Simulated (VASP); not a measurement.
**CsMo4Pb: single point with PBE**

The system is CsMo4Pb.

```
CELL_PARAMETERS angstrom
0.00000 3.95926 3.95926
3.95926 0.00000 3.95926
3.95926 3.95926 0.00000
ATOMIC_POSITIONS crystal
Cs 0.00000 0.00000 0.00000
Mo 0.37108 0.88675 0.37108
Mo 0.37108 0.37108 0.88675
Mo 0.37108 0.37108 0.37108
Mo 0.88675 0.37108 0.37108
Pb 0.75000 0.75000 0.75000
```

```
Program             : VASP 6.6.1
Task                : single point
Functional          : PBE
Potentials or basis : VASP PAW PBE potentials, release 64 (Cs_sv, Mo_sv, Pb_d)
Cutoff              : 500 eV
k mesh              : 8 × 8 × 8
Occupations         : gaussian, width 0.1 eV
Spin                : no spin polarisation
```

```yaml
Pressure: 0.5 GPa
Largest_force: 0.017 eV/Å
Band_gap_on_the_k_mesh: zero (an odd number of electrons rules out a gap without spin polarisation)
```

Forces in eV/Å, atoms in the order of the input:
```
Cs   0.000  0.000  0.000
Mo  -0.010  0.010 -0.010
Mo  -0.010 -0.010  0.010
Mo   0.010  0.010  0.010
Mo   0.010 -0.010 -0.010
Pb   0.000  0.000  0.000
```

Levels at points of the mesh, in eV from the Fermi level:
| k point | band 36 | band 37 | band 38 | band 39 | band 40 | band 41 | band 42 | band 43 | band 44 | band 45 |
| --- | --- | --- | --- | --- | --- | --- | --- | --- | --- | --- |
| (0.00, 0.00, 0.00) | -0.54 | 0.79 | 0.79 | 0.79 | 1.12 | 1.12 | 1.12 | 1.37 | 1.37 | 1.55 |
| (0.50, 0.00, 0.00) | -1.24 | -0.88 | -0.88 | -0.83 | -0.12 | -0.12 | 0.80 | 0.95 | 1.14 | 1.14 |
| (0.50, 0.50, 0.00) | -1.31 | -0.89 | -0.80 | -0.65 | -0.65 | -0.27 | 0.28 | 0.28 | 0.44 | 1.38 |

Run time: 3.3 min on 1 thread of Intel(R) Xeon(R) Platinum 8259CL CPU @ 2.50GHz (Skylake/Cascade Lake) (shared host), peak memory 0.33 GiB.

Caveat: spin-orbit coupling is left out, which moves the levels of the heavy elements.
